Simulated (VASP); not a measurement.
A run of VASP 6.6.1 is set up as follows.

Contents of POSCAR:

```
InP
1.0
    0.0304948676      2.9547446261      2.9547446261
    2.9547446261      0.0304948676      2.9547446261
    2.9547446261      2.9547446261      0.0304948676
In P
1 1
Direct
    0.0008707381      0.0008707381      0.0008707381
    0.2491292619      0.2491292619      0.2491292619
```

File INCAR.step1:

```
PREC     = Accurate       # precision mode
ENCUT    = 520            # plane-wave cutoff, eV
ISMEAR   = 0              # smearing method
SIGMA    = 0.01           # smearing width, eV
LREAL    = False          # projectors in reciprocal space
LASPH    = True           # aspherical terms in the spheres
NELM     = 100            # most SCF steps
NBANDS   = 16             # bands
GGA      = PE             # functional
ALGO     = Normal         # electronic algorithm
EDIFF    = 1E-4           # SCF threshold, eV
LWAVE    = True           # write WAVECAR
LCHARG   = False          # write CHGCAR
```

INCAR.step2

```
PREC     = Accurate       # precision mode
ENCUT    = 520            # plane-wave cutoff, eV
EDIFF    = 1E-6           # SCF threshold, eV
ISMEAR   = 0              # smearing method
SIGMA    = 0.01           # smearing width, eV
LREAL    = False          # projectors in reciprocal space
LASPH    = True           # aspherical terms in the spheres
NELM     = 100            # most SCF steps
ALGO     = Normal         # electronic algorithm
ISIF     = 2              # what is computed and relaxed
LWAVE    = False          # write WAVECAR
LCHARG   = False          # write CHGCAR
METAGGA  = R2SCAN         # meta-GGA
LMIXTAU  = True         
NBANDS   = 16             # bands
ISTART   = 1
```

File KPOINTS:

```
Automatic mesh
0
Gamma
  8 8 8
```

Potentials or basis: VASP PAW PBE potentials, release 64 (In_d, P).

Command:

```console
$ cat potpaw_PBE.64/In_d/POTCAR potpaw_PBE.64/P/POTCAR > POTCAR
$ cp INCAR.step1 INCAR
$ mpirun -np 1 vasp_std > vasp.out
$ cp INCAR.step2 INCAR
$ mpirun -np 1 vasp_std > vasp.out
```

Q: What does it give for the band gap on the k mesh?

A: 1.07 eV.

Q: Predict the pressure.

A: 0.9 GPa.

Stress tensor (GPa, compression positive):
```
 0.88 -0.49 -0.49
-0.49  0.88 -0.49
-0.49 -0.49  0.88
```

Caveat: the cell differs from its parent crystal (epitaxial 111 strain -1.0%); the PAW data sets were made with another functional, which shifts forces and pressure a little; spin-orbit coupling is left out, which moves the levels of the heavy elements.

Cost: the r2SCAN single point behind this (2 atoms in its input) needed 2.9 min of wall time on one MPI rank of Intel Xeon 8259CL. The host was shared with other jobs, which can slow a run.
